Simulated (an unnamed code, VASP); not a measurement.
Two plane-wave programs on FeO

```
Fe O
1.0
     0.00000    2.01755    2.01755
     2.01755    0.00000    2.01755
     2.01755    2.01755    0.00000
Fe O
1 1
Direct
  0.00000 0.00000 0.00000
  0.50000 0.50000 0.50000
```

Alike in both runs: task single point; functional PBE; k mesh 14 × 14 × 14; occupations gaussian, width 0.05 eV; no spin polarisation.

|  | VASP | unnamed code |
| --- | --- | --- |
| version | VASP 6.6.1 | unnamed code |
| potentials or method | VASP PAW PBE potentials, release 64 (Fe_sv, O_h) | scalar-relativistic, plane waves, PAW |
| plane-wave cutoff (eV) | 1340 | 420 |
| valence electrons in the cell | 22 | 22 |

The unnamed code gave:

| Item | Value |
| --- | --- |
| gap on the k mesh at the Fermi level (eV) | none |
| pressure (GPa) | 10.7 |

Q: Estimate VASP's values.

A: gap on the k mesh at the Fermi level (eV): none; pressure (GPa): 10.0.

A gap of «none» marks a metal or a gap that the smearing closes. The functional is the same, so the differences come from potentials, cutoffs and numerics.

Run times:

|  | VASP | unnamed code |
| --- | --- | --- |
| wall time | not given | 3.2 s |
| run on | 1 core | 1 thread |
| processor | Intel Xeon 6975P-C (Granite Rapids) | AMD EPYC (Zen 3) |
| launch command | `mpirun -np 1 vasp_std > vasp.out` | `dft run input.yaml --threads 1 --pin off --max-ram 2560MiB --backend cpu --events-out ev --progress --plain --runs-dir out` |

Each run was timed once on a host shared with other jobs, which can slow it. A time includes anything else that the run computed. The unnamed code was a development build. These times show the scale of the cost.
